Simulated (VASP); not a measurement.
Be3Te:

```
CELL_PARAMETERS angstrom
2.29571 1.32543 3.74151
-2.29571 1.32543 3.74151
0.00000 -2.65085 3.74151
ATOMIC_POSITIONS crystal
Be 0.72479 0.13175 0.72479
Be 0.72479 0.72479 0.13175
Be 0.13175 0.72479 0.72479
Te 0.69381 0.69381 0.69381
```

The cell was generated, and may not be a known phase.

```yaml
Program: VASP 6.6.1
Task: relaxation of cell and atoms
Functional: PBE
Potentials_or_basis: VASP PAW PBE potentials, release 64 (Be, Te)
Cutoff: 600 eV
k_mesh: 5 × 5 × 5
Occupations: gaussian, width 0.2 eV
Spin: no spin polarisation
```

At the start: pressure 16.7 GPa; volume 17.08 Å³/atom.

**Question.** Where does the relaxation end?

**Answer.** Over 13 steps the energy falls by 653.3 meV/atom and the volume is 18.04 Å³/atom (+5.6 %); space group R3m (No. 160, to 0.1 Å) before, R-3m (No. 166, to 0.1 Å).

The path:
| step | energy change (eV) | largest force (eV/Å) | pressure (GPa) | volume (Å³) |
| --- | --- | --- | --- | --- |
| 1 | 0.0000 | 5.4320 | 16.74 | 68.31 |
| 2 | -1.7315 | 2.3901 | -1.07 | 87.12 |
| 3 | -1.8700 | 1.4296 | 0.62 | 80.62 |
| 4 | -1.8698 | 1.6723 | 0.05 | 82.00 |
| 5 | -2.2280 | 0.4928 | -3.37 | 83.71 |
| 6 | -2.2766 | 0.6682 | -4.46 | 84.40 |
| 7 | -2.4849 | 0.4541 | -2.57 | 77.95 |
| 8 | -2.5134 | 0.2516 | -1.25 | 75.05 |
| 9 | -2.5612 | 0.5869 | -0.08 | 73.08 |
| 10 | -2.5642 | 0.6920 | 0.34 | 72.49 |
| 11 | -2.5960 | 0.4119 | 0.34 | 71.90 |
| 12 | -2.6012 | 0.1908 | 0.53 | 71.51 |
| 13 | -2.6132 | 0.0740 | -0.16 | 72.17 |

Final structure:
```
Be Te
1.0
     2.15645    1.24503    4.47982
    -2.15645    1.24503    4.47982
     0.00000   -2.49006    4.47982
Be Te
3 1
Direct
  0.69462 0.19265 0.69462
  0.69462 0.69462 0.19265
  0.19265 0.69462 0.69462
  0.69325 0.69325 0.69325
```

Caveat: the relaxation stopped at a loose force limit of 0.08 eV/Å, so its end isn't a converged minimum.

Time and hardware: the PBE cell relaxation behind this (4 atoms in its input) took 3.1 min of wall time on one MPI rank of Intel Xeon 8481C. Launch command: `mpirun -np 1 vasp_std > vasp.out`. The host was shared with other jobs, which can slow a run.
